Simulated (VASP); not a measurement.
# CaO (Fm-3m) in VASP: notebook

The runs below take CaO through single point, with r2SCAN.

Everything below comes from runs of VASP 6.6.1. Logs are shortened: lines on timing, memory, paths and dates and some standing lists are left out, and cuts for length are marked.

**1. The cell of the first run**

Symmetry: Fm-3m, No. 225, cubic system. The conventional cell has a = 4.413 Å, b = 4.413 Å, c = 4.413 Å, α = 90.00°, β = 90.00°, γ = 90.00°. Ca (site symmetry m-3m) has 6 O at 2.21 Å within 2.9 Å. O (site symmetry m-3m) has 6 Ca at 2.21 Å within 2.9 Å.

**2. Single point, r2SCAN**

Input file POSCAR:

```
CaO
1.0
    0.0000000000      2.2063720441      2.2063720441
    2.2063720441      0.0000000000      2.2063720441
    2.2063720441      2.2063720441      0.0000000000
Ca O
1 1
Direct
    0.0000000000      0.0000000000      0.0000000000
    0.5000000000      0.5000000000      0.5000000000
```

Input file INCAR.step1:

```
PREC = Accurate
ENCUT = 660
ISMEAR = 0
SIGMA = 0.02
LREAL = False
LASPH = True
NELM = 120
NBANDS = 15
GGA = PE
ALGO = Normal
EDIFF = 1E-5
LWAVE = True
LCHARG = False
GGA_COMPAT = False
```

Input file INCAR.step2:

```
PREC = Accurate
ENCUT = 660
EDIFF = 1E-6
ISMEAR = 0
SIGMA = 0.02
LREAL = False
LASPH = True
NELM = 120
ALGO = Normal
ISIF = 2
LWAVE = False
LCHARG = True
METAGGA = R2SCAN
LMIXTAU = True
LELF = True
LVHAR = True
NBANDS = 15
ISTART = 1
GGA_COMPAT = False
```

Input file KPOINTS:

```
regular mesh
0
Gamma
  8 8 8
```

Potentials or basis: VASP PAW PBE potentials, release 64 (Ca_sv, O).

The run is started by

```console
$ cat potpaw_PBE.64/Ca_sv/POTCAR potpaw_PBE.64/O/POTCAR > POTCAR
$ cp INCAR.step1 INCAR
$ mpirun -np 1 vasp_std > vasp.out
$ cp INCAR.step2 INCAR
$ mpirun -np 1 vasp_std > vasp.out
```

OUTCAR:

```text
PREC = Accurate
   ENCUT = 660
   EDIFF = 1E-6
   ISMEAR = 0
   LREAL = False
   LASPH = True
   NELM = 120
   ISIF = 2
   METAGGA = R2SCAN
   ISTART = 1

 ion  position               nearest neighbor table
   1  0.000  0.000  0.000-   2 2.21   2 2.21   2 2.21   2 2.21   2 2.21   2 2.21
   2  0.500  0.500  0.500-   1 2.21   1 2.21   1 2.21   1 2.21   1 2.21   1 2.21

  LATTYP: Found a face centered cubic cell.
 ALAT       =     4.4127440882

  Lattice vectors:

 A1 = (   0.0000000000,   2.2063720441,   2.2063720441)
 A2 = (   2.2063720441,   0.0000000000,   2.2063720441)
 A3 = (   2.2063720441,   2.2063720441,   0.0000000000)

Analysis of symmetry for initial positions (statically):
=====================================================================
 Subroutine PRICEL returns:
 Original cell was already a primitive cell.

 Routine SETGRP: Setting up the symmetry group for a
 face centered cubic supercell.

 Subroutine GETGRP returns: Found 48 space group operations
 (whereof 48 operations were pure point group operations)
 out of a pool of 48 trial point group operations.

The static configuration has the point symmetry O_h .

Analysis of symmetry for dynamics (positions and initial velocities):
=====================================================================
 Subroutine PRICEL returns:
 Original cell was already a primitive cell.

 Routine SETGRP: Setting up the symmetry group for a
 face centered cubic supercell.

 Subroutine GETGRP returns: Found 48 space group operations
 (whereof 48 operations were pure point group operations)
 out of a pool of 48 trial point group operations.

The dynamic configuration has the point symmetry O_h .

 Subroutine INISYM returns: Found 48 space group operations
 (whereof 48 operations are pure point group operations),
 and found     1 'primitive' translations

----------------------------------------------------------------------------------------

                                     Primitive cell

  volume of cell :      21.4816

  direct lattice vectors                    reciprocal lattice vectors
     0.000000000  2.206372044  2.206372044    -0.226616359  0.226616359  0.226616359
     2.206372044  0.000000000  2.206372044     0.226616359 -0.226616359  0.226616359
     2.206372044  2.206372044  0.000000000     0.226616359  0.226616359 -0.226616359

  length of vectors
     3.120281268  3.120281268  3.120281268     0.392511048  0.392511048  0.392511048

  position of ions in fractional coordinates (direct lattice)
     0.000000000  0.000000000  0.000000000
     0.500000000  0.500000000  0.500000000

  ion indices of the primitive-cell ions
   primitive index   ion index
                 1           1
                 2           2

----------------------------------------------------------------------------------------

 KPOINTS: regular mesh

Automatic generation of k-mesh.
 Grid dimensions read from file:
 generate k-points for:    8    8    8

 Generating k-lattice:

  Cartesian coordinates                     Fractional coordinates (reciprocal lattice)
    -0.028327045  0.028327045  0.028327045     0.125000000  0.000000000  0.000000000
     0.028327045 -0.028327045  0.028327045     0.000000000  0.125000000  0.000000000
     0.028327045  0.028327045 -0.028327045     0.000000000  0.000000000  0.125000000

  Length of vectors
     0.049063881  0.049063881  0.049063881

  Shift w.r.t. Gamma in fractional coordinates (k-lattice)
     0.000000000  0.000000000  0.000000000

 Subroutine IBZKPT returns following result:
 ===========================================

 Found     29 irreducible k-points:

 Following reciprocal coordinates:
            Coordinates               Weight
  0.000000  0.000000  0.000000      1.000000
  0.125000  0.000000  0.000000      8.000000
  0.250000  0.000000  0.000000      8.000000
  0.375000  0.000000  0.000000      8.000000
  0.500000  0.000000  0.000000      4.000000
  0.125000  0.125000  0.000000      6.000000
[... 16 lines left out ...]
  0.500000  0.250000  0.125000     48.000000
 -0.375000  0.250000  0.125000     24.000000
 [... further k-points ...]
   k-points           NKPTS =     29   k-points in BZ     NKDIM =     29   number of bands    NBANDS=     15
   number of dos      NEDOS =    301   number of ions     NIONS =      2
   total plane-waves  NPLWV =  21952
   dimension x,y,z NGX =    28 NGY =   28 NGZ =   28
   dimension x,y,z NGXF=    56 NGYF=   56 NGZF=   56
   ions per type =               1   1
   NGX,Y,Z   is equivalent  to a cutoff of  14.92, 14.92, 14.92 a.u.
   NGXF,Y,Z  is equivalent  to a cutoff of  29.84, 29.84, 29.84 a.u.
 SYSTEM =  unknown system
   PREC   = accura    normal or accurate (medium, high low for compatibility)
   ISTART =      1    job   : 0-new  1-cont  2-samecut
   ICHARG =      0    charge: 1-file 2-atom 10-const
   ISPIN  =      1    spin polarized calculation?
   LNONCOLLINEAR =      F non collinear calculations
   LSORBIT =      F    spin-orbit coupling
   LASPH  =      T    aspherical Exc in radial PAW
   ENCUT  =  660.0 eV  48.51 Ry    6.96 a.u.   6.54  6.54  6.54*2*pi/ulx,y,z
   NELM   =    120;   NELMIN=  2; NELMDL=  0     # of ELM steps
   EDIFF  = 0.1E-05   stopping-criterion for ELM
   LREAL  =      F    real-space projection
   EDIFFG = 0.1E-04   stopping-criterion for IOM
   NSW    =      0    number of steps for IOM
   IBRION =     -1    ionic relax: 0-MD 1-quasi-New 2-CG
   NFREE  =      0    steps in history (QN), initial steepest desc. (CG)
   ISIF   =      2    stress and relaxation
   ISYM   =      2    0-nonsym 1-usesym 2-fastsym
   POTIM  = 0.5000    time-step for ionic-motion
   TEBEG  =    0.0;   TEEND  =   0.0 temperature during run
   PSTRESS=    0.0 pullay stress
   NELECT =      16.0000    total number of electrons
   NUPDOWN=      -1.0000    fix difference up-down
   EMIN   =  10.00;   EMAX   =-10.00  energy-range for DOS
   EFERMI =   0.00;   METHOD = LEGACY
   ISMEAR =     0;   SIGMA  =   0.02  broadening in eV -4-tet -1-fermi 0-gaus
   EFERMI_NEDOS =   21; number of points for ismear=-14 and -15
   IALGO  =     38    algorithm
   IMIX   =      4    mixing-type and parameters
     AMIX     =   0.40;   BMIX     =  1.00
     AMIX_MAG =   1.60;   BMIX_MAG =  1.00
  volume/ion in A,a.u.               =      10.74        72.48
  Fermi-wavevector in a.u.,A,eV,Ry     =   1.483973  2.804303 29.962433  2.202177
  Thomas-Fermi vector in A             =   2.597568
   LORBIT       =      0    0 simple, 1 ext, 2 COOP (PROOUT), +10 PAW based schemes
   METAGGA = R2SCAN    functional components
   LHFCALC =     F    Hartree Fock is set to
   AEXX    =    0.0000 exact exchange contribution
   IVDW    =     0    specifies the selected vdW correction
   LEPSILON=     F    determine dielectric tensor
   LRPA    =     F    only Hartree local field effects (RPA)
 non-spin polarized calculation
 Gauss-broadening in eV      SIGMA  =   0.02
  energy-cutoff  :      660.00
  volume of cell :       21.48
 maximum number of plane-waves:       869
 NGX is ok and might be reduce to    28

 number of electron      15.9999999 magnetization

 Free energy of the ion-electron system (eV)
  ---------------------------------------------------
  ext. energy  EPLUGINS =         0.00000000
  ---------------------------------------------------
  free energy    TOTEN  =       -18.62566127 eV

  energy without entropy =      -18.62566127  energy(sigma->0) =      -18.62566127

 E-fermi :   3.9355     XC(G=0): -12.5056

 val. band max:        3.6940362103   @ k =   0.0000   0.0000   0.0000
 cond. band min:       7.6276935844   @ k =   0.5000   0.5000   0.0000
 fundamental gap:      3.9336573741
 Fermi energy:         3.9355419142

 k-point     1 :       0.0000    0.0000    0.0000
  band No.  band energies     occupation
      1     -34.4667      2.00000
      2     -14.0368      2.00000
      3     -14.0368      2.00000
      4     -14.0368      2.00000
      5     -13.2661      2.00000
      6       3.6940      2.00000
      7       3.6940      2.00000
      8       3.6940      2.00000
      9      11.0757      0.00000
     10      11.0757      0.00000
     11      11.0757      0.00000
     12      11.6346      0.00000
     13      13.1691      0.00000
     14      13.1691      0.00000
     15      21.1562      0.00000

 k-point     2 :       0.1250    0.0000    0.0000
  band No.  band energies     occupation
      1     -34.4221      2.00000
      2     -14.9462      2.00000
      3     -14.0500      2.00000
      4     -14.0500      2.00000
      5     -12.3789      2.00000
      6       3.0876      2.00000
      7       3.3575      2.00000
      8       3.3575      2.00000
      9      11.0462      0.00000
     10      11.4469      0.00000
     11      11.4469      0.00000
     12      12.3853      0.00000
     13      13.7459      0.00000
     14      13.7459      0.00000
     15      22.0766      0.00000

 k-point     3 :       0.2500    0.0000    0.0000
  band No.  band energies     occupation
      1     -34.3125      2.00000
      2     -15.9960      2.00000
      3     -14.0812      2.00000
      4     -14.0812      2.00000
      5     -11.3796      2.00000
      6       1.8608      2.00000
      7       2.6568      2.00000
      8       2.6568      2.00000
      9      11.2904      0.00000
     10      12.4309      0.00000
     11      12.4309      0.00000
     12      13.9576      0.00000
     13      15.1037      0.00000
     14      15.1037      0.00000
     15      23.2976      0.00000

 k-point     4 :       0.3750    0.0000    0.0000
  band No.  band energies     occupation
      1     -34.1999      2.00000
      2     -16.7285      2.00000
      3     -14.1116      2.00000
      4     -14.1116      2.00000
      5     -10.6913      2.00000
      6       0.8221      2.00000
      7       2.0637      2.00000
      8       2.0637      2.00000
      9      12.0503      0.00000
     10      13.6091      0.00000
     11      13.6091      0.00000
     12      15.0571      0.00000
     13      16.5361      0.00000
     14      16.5361      0.00000
     15      22.9933      0.00000
[... 307 lines left out ...]
 k-point    22 :       0.3750    0.2500    0.1250
  band No.  band energies     occupation
      1     -34.2332      2.00000
      2     -16.0589      2.00000
      3     -14.4063      2.00000
      4     -14.1619      2.00000
      5     -11.3894      2.00000
      6       1.4219      2.00000
      7       2.5586      2.00000
      8       3.1546      2.00000
      9       9.9886      0.00000
     10      13.4256      0.00000
     11      13.5558      0.00000
     12      14.0724      0.00000
     13      15.1975      0.00000
     14      17.1016      0.00000
     15      24.0725      0.00000

 k-point    23 :       0.5000    0.2500    0.1250
  band No.  band energies     occupation
      1     -34.1443      2.00000
      2     -16.3752      2.00000
      3     -14.5522      2.00000
      4     -14.2514      2.00000
      5     -11.1940      2.00000
      6       1.2981      2.00000
      7       2.1558      2.00000
      8       2.7445      2.00000
      9      10.7594      0.00000
     10      13.4020      0.00000
     11      14.2783      0.00000
     12      14.9078      0.00000
     13      16.5668      0.00000
     14      18.3269      0.00000
     15      23.0108      0.00000

 k-point    24 :      -0.3750    0.2500    0.1250
  band No.  band energies     occupation
      1     -34.1069      2.00000
      2     -16.5011      2.00000
      3     -14.5804      2.00000
      4     -14.3195      2.00000
      5     -11.1227      2.00000
      6       1.2468      2.00000
      7       2.2313      2.00000
      8       2.3373      2.00000
      9      12.0893      0.00000
     10      12.1804      0.00000
     11      14.7038      0.00000
     12      15.5297      0.00000
     13      16.8974      0.00000
     14      19.1953      0.00000
     15      22.3534      0.00000

 [... further k-points ...]

------------------------ aborting loop because EDIFF is reached ----------------------------------------

  FORCE on cell =-STRESS in cart. coord.  units (eV):
  Direction    XX          YY          ZZ          XY          YZ          ZX
  --------------------------------------------------------------------------------------
  -------------------------------------------------------------------------------------
  Total        7.0490602      7.0490602      7.0490602     -0.0000000      0.0000000      0.0000000
  in kB      525.7455034    525.7455034    525.7455034     -0.0000000      0.0000000      0.0000000
  external PRESSURE =     525.7455034 kB  Pullay stress =       0.0000000 kB

 VOLUME and BASIS-vectors are now :
 -----------------------------------------------------------------------------
  energy-cutoff  :      660.00
  volume of cell :       21.48
      direct lattice vectors                 reciprocal lattice vectors
     0.000000000  2.206372044  2.206372044    -0.226616359  0.226616359  0.226616359
     2.206372044  0.000000000  2.206372044     0.226616359 -0.226616359  0.226616359
     2.206372044  2.206372044  0.000000000     0.226616359  0.226616359 -0.226616359

 POSITION                                       TOTAL-FORCE (eV/Angst)
 -----------------------------------------------------------------------------------
      0.00000      0.00000      0.00000        -0.000000     -0.000000     -0.000000
      2.20637      2.20637      2.20637         0.000000      0.000000      0.000000
 -----------------------------------------------------------------------------------
    total drift:                                0.000000      0.000000      0.000000

  FREE ENERGIE OF THE ION-ELECTRON SYSTEM (eV)
  ---------------------------------------------------
  free  energy   TOTEN  =       -18.6256612712 eV

  energy  without entropy=      -18.6256612712  energy(sigma->0) =      -18.62566127
```

It took 56 s on 1 thread of Intel Xeon (Emerald Rapids), shared host; peak memory 0.17 GiB.

Results:

```
Free energy            : -18.6257 eV
Pressure               : 52.6 GPa
Band gap on the k mesh : 3.93 eV (least direct gap 4.16 eV)
```

Caveat: the cell stands under pressure; the PAW data sets were made with another functional, which shifts forces and pressure a little. A k mesh can miss the band edges.

(Part 1 of 2 ends here.)
